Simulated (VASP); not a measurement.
# Be3Te (Fm-3m) in VASP: notebook

Be3Te is run at these levels: PBE; tasks: relaxation of cell and atoms.

All numbers are computed with VASP 6.6.1; they aren't measurements. Logs are shortened: lines on timing, memory, paths and dates and some standing lists are left out, and cuts for length are marked.

**1. The cell of the first run**

Symmetry: Fm-3m, No. 225, cubic system. Conventional cell: a = 6.105 Å, b = 6.105 Å, c = 6.105 Å, α = 90.00°, β = 90.00°, γ = 90.00°. Within 3.5 Å of Be (site symmetry -43m) lie 10 Be at 2.64 to 3.05 Å and 4 Te at 2.64 Å. Be (site symmetry m-3m) has 8 Be at 2.64 Å and 6 Te at 3.05 Å within 3.5 Å. Te (site symmetry m-3m) has 14 Be at 2.64 to 3.05 Å within 3.5 Å.

The cell was generated, and may not be a known phase.

**2. Relaxation of cell and atoms, PBE**

Input file INCAR:

```
ALGO     = Normal         # electronic algorithm
EDIFF    = 1E-7           # SCF threshold, eV
EDIFFG   = -0.08          # ionic threshold
ENCUT    = 600            # plane-wave cutoff, eV
GGA      = PE             # functional
GGA_COMPAT= False        
IBRION   = 2              # ionic algorithm
ISIF     = 3              # what is computed and relaxed
ISMEAR   = 0              # smearing method
LASPH    = True           # aspherical terms in the spheres
LCHARG   = False          # write CHGCAR
LREAL    = False          # projectors in reciprocal space
LWAVE    = False          # write WAVECAR
NELM     = 120            # most SCF steps
NELMIN   = 4            
NSW      = 36             # ionic steps
PREC     = Accurate       # precision mode
SIGMA    = 0.2            # smearing width, eV
```

Input file KPOINTS:

```
k-points
0
Gamma
  6 6 6
```

Input file POSCAR:

```
Be3Te
1.0
    0.0000000000      3.0525677100      3.0525677100
    3.0525677100      0.0000000000      3.0525677100
    3.0525677100      3.0525677100      0.0000000000
Be Te
3 1
Direct
    0.2500000000      0.2500000000      0.2500000000
    0.7500000000      0.7500000000      0.7500000000
    0.5000000000      0.5000000000      0.5000000000
    0.0000000000      0.0000000000      0.0000000000
```

Potentials or basis: VASP PAW PBE potentials, release 64 (Be, Te).

The run is started by

```console
> cat potpaw_PBE.64/Be/POTCAR potpaw_PBE.64/Te/POTCAR > POTCAR
> mpirun -np 1 vasp_std > vasp.out
```

OUTCAR:

```text
EDIFF = 1E-7
   EDIFFG = -0.08
   ENCUT = 600
   GGA = PE
   IBRION = 2
   ISIF = 3
   ISMEAR = 0
   LASPH = True
   LREAL = False
   NELM = 120
   NELMIN = 4
   NSW = 36
   PREC = Accurate

 ion  position               nearest neighbor table
   1  0.250  0.250  0.250-   4 2.64   4 2.64   4 2.64   4 2.64
   2  0.750  0.750  0.750-   4 2.64   4 2.64   4 2.64   4 2.64
   3  0.500  0.500  0.500-
   4  0.000  0.000  0.000-   2 2.64   2 2.64   2 2.64   1 2.64   2 2.64   1 2.64   1 2.64   1 2.64

  LATTYP: Found a face centered cubic cell.
 ALAT       =     6.1051354200

  Lattice vectors:

 A1 = (   0.0000000000,   3.0525677100,   3.0525677100)
 A2 = (   3.0525677100,   0.0000000000,   3.0525677100)
 A3 = (   3.0525677100,   3.0525677100,   0.0000000000)

Analysis of symmetry for initial positions (statically):
=====================================================================
 Subroutine PRICEL returns:
 Original cell was already a primitive cell.

 Routine SETGRP: Setting up the symmetry group for a
 face centered cubic supercell.

 Subroutine GETGRP returns: Found 48 space group operations
 (whereof 48 operations were pure point group operations)
 out of a pool of 48 trial point group operations.

The static configuration has the point symmetry O_h .

Analysis of symmetry for dynamics (positions and initial velocities):
=====================================================================
 Subroutine PRICEL returns:
 Original cell was already a primitive cell.

 Routine SETGRP: Setting up the symmetry group for a
 face centered cubic supercell.

 Subroutine GETGRP returns: Found 48 space group operations
 (whereof 48 operations were pure point group operations)
 out of a pool of 48 trial point group operations.

The dynamic configuration has the point symmetry O_h .

 Subroutine INISYM returns: Found 48 space group operations
 (whereof 48 operations are pure point group operations),
 and found     1 'primitive' translations

----------------------------------------------------------------------------------------

                                     Primitive cell

  volume of cell :      56.8887

  direct lattice vectors                    reciprocal lattice vectors
     0.000000000  3.052567710  3.052567710    -0.163796530  0.163796530  0.163796530
     3.052567710  0.000000000  3.052567710     0.163796530 -0.163796530  0.163796530
     3.052567710  3.052567710  0.000000000     0.163796530  0.163796530 -0.163796530

[... 89 lines left out ...]
   NELECT =      12.0000    total number of electrons
   NUPDOWN=      -1.0000    fix difference up-down
   EMIN   =  10.00;   EMAX   =-10.00  energy-range for DOS
   EFERMI =   0.00;   METHOD = LEGACY
   ISMEAR =     0;   SIGMA  =   0.20  broadening in eV -4-tet -1-fermi 0-gaus
   EFERMI_NEDOS =   21; number of points for ismear=-14 and -15
   IALGO  =     38    algorithm
   IMIX   =      4    mixing-type and parameters
     AMIX     =   0.40;   BMIX     =  1.00
     AMIX_MAG =   1.60;   BMIX_MAG =  1.00
  volume/ion in A,a.u.               =      14.22        95.98
  Fermi-wavevector in a.u.,A,eV,Ry     =   0.974526  1.841586 12.921456  0.949700
  Thomas-Fermi vector in A             =   2.104992
   LORBIT       =      0    0 simple, 1 ext, 2 COOP (PROOUT), +10 PAW based schemes
   GGA     = PE    functional components
   LHFCALC =     F    Hartree Fock is set to
   AEXX    =    0.0000 exact exchange contribution
   IVDW    =     0    specifies the selected vdW correction
   LEPSILON=     F    determine dielectric tensor
   LRPA    =     F    only Hartree local field effects (RPA)
 conjugate gradient relaxation of ions
 non-spin polarized calculation
 Gauss-broadening in eV      SIGMA  =   0.20
  energy-cutoff  :      600.00
  volume of cell :       56.89
 maximum number of plane-waves:      1917
 NGX is ok and might be reduce to    36

 number of electron      11.9999999 magnetization

 Free energy of the ion-electron system (eV)
  ---------------------------------------------------
  ext. energy  EPLUGINS =         0.00000000
  ---------------------------------------------------
  free energy    TOTEN  =       -10.41698430 eV

  energy without entropy =      -10.33831883  energy(sigma->0) =      -10.37765156

 E-fermi :   7.5047     XC(G=0): -10.1416

 val. band max:        7.4716019131   @ k =   0.1667   0.0000   0.0000
 cond. band min:       7.5228640200   @ k =   0.5000   0.1667   0.0000
 fundamental gap:      0.0512621070
 Fermi energy:         7.5047135717

 k-point     1 :       0.0000    0.0000    0.0000
  band No.  band energies     occupation
      1      -6.5587      2.00000
      2       4.5224      2.00000
      3       4.5224      2.00000
      4       4.5224      2.00000
      5       5.2306      2.00000
      6       7.1302      1.99190
      7       7.1302      1.99190
      8       7.1302      1.99190
      9       9.0817      0.00000
     10       9.0817      0.00000
[... 183 lines left out ...]
 k-point    16 :      -0.3333    0.5000    0.1667
  band No.  band energies     occupation
      1      -5.0524      2.00000
      2       0.1022      2.00000
      3       1.0465      2.00000
      4       1.1768      2.00000
      5       5.6688      2.00000
      6       7.1598      1.98527
      7       8.9648      0.00000
      8      10.1090      0.00000
      9      12.1401      0.00000
     10      12.8847      0.00000

------------------------ aborting loop because EDIFF is reached ----------------------------------------

  FORCE on cell =-STRESS in cart. coord.  units (eV):
  Direction    XX          YY          ZZ          XY          YZ          ZX
  --------------------------------------------------------------------------------------
  -------------------------------------------------------------------------------------
  Total       -0.2554011     -0.2554011     -0.2554011      0.0000000      0.0000000     -0.0000000
  in kB       -7.1929566     -7.1929566     -7.1929566      0.0000000      0.0000000     -0.0000000
  external PRESSURE =      -7.1929566 kB  Pullay stress =       0.0000000 kB

 VOLUME and BASIS-vectors are now :
 -----------------------------------------------------------------------------
  energy-cutoff  :      600.00
  volume of cell :       56.89
      direct lattice vectors                 reciprocal lattice vectors
     0.000000000  3.052567710  3.052567710    -0.163796530  0.163796530  0.163796530
     3.052567710  0.000000000  3.052567710     0.163796530 -0.163796530  0.163796530
     3.052567710  3.052567710  0.000000000     0.163796530  0.163796530 -0.163796530

 POSITION                                       TOTAL-FORCE (eV/Angst)
 -----------------------------------------------------------------------------------
      1.52628      1.52628      1.52628        -0.000000     -0.000000     -0.000000
      4.57885      4.57885      4.57885         0.000000      0.000000      0.000000
      3.05257      3.05257      3.05257         0.000000     -0.000000     -0.000000
      0.00000      0.00000      0.00000         0.000000     -0.000000     -0.000000
 -----------------------------------------------------------------------------------
    total drift:                               -0.000000     -0.000000     -0.000000

  FREE ENERGIE OF THE ION-ELECTRON SYSTEM (eV)
  ---------------------------------------------------
  free  energy   TOTEN  =       -10.4169842993 eV

  energy  without entropy=      -10.3383188256  energy(sigma->0) =      -10.37765156

 reached required accuracy - stopping structural energy minimisation
```

CONTCAR:

```text
Be3Te
   1.00000000000000
     0.0000000000000000    3.0525677099999999    3.0525677099999999
     3.0525677099999999    0.0000000000000000    3.0525677099999999
     3.0525677099999999    3.0525677099999999    0.0000000000000000
  Be              Te
     3     1
Direct
     0.2500000000000000    0.2500000000000000    0.2500000000000000
     0.7500000000000000    0.7500000000000000    0.7500000000000000
     0.5000000000000000    0.5000000000000000    0.5000000000000000
     0.0000000000000000    0.0000000000000000    0.0000000000000000

  0.00000000E+00  0.00000000E+00  0.00000000E+00
  0.00000000E+00  0.00000000E+00  0.00000000E+00
  0.00000000E+00  0.00000000E+00  0.00000000E+00
  0.00000000E+00  0.00000000E+00  0.00000000E+00
```

Run time: 9.7 s. Hardware: 1 thread of Intel Xeon 8481C, shared host; peak memory 0.2 GiB.

What came out:

* Free energy: -10.4170 eV
* Pressure after relaxing: -0.7 GPa
* Band gap on the k mesh: zero (bands 6 and 7 overlap by 2.72 eV)

Final structure:
```
CELL_PARAMETERS angstrom
0.00000 3.05257 3.05257
3.05257 0.00000 3.05257
3.05257 3.05257 0.00000
ATOMIC_POSITIONS crystal
Be 0.25000 0.25000 0.25000
Be 0.75000 0.75000 0.75000
Be 0.50000 0.50000 0.50000
Te 0.00000 0.00000 0.00000
```

Caveat: the relaxation stopped at its first step, so nothing moved; spin-orbit coupling is left out, which moves the levels of the heavy elements.

(Continued in part 2 of 2.)

The gap in the log of VASP goes by the Fermi energy; the results here count the filled bands.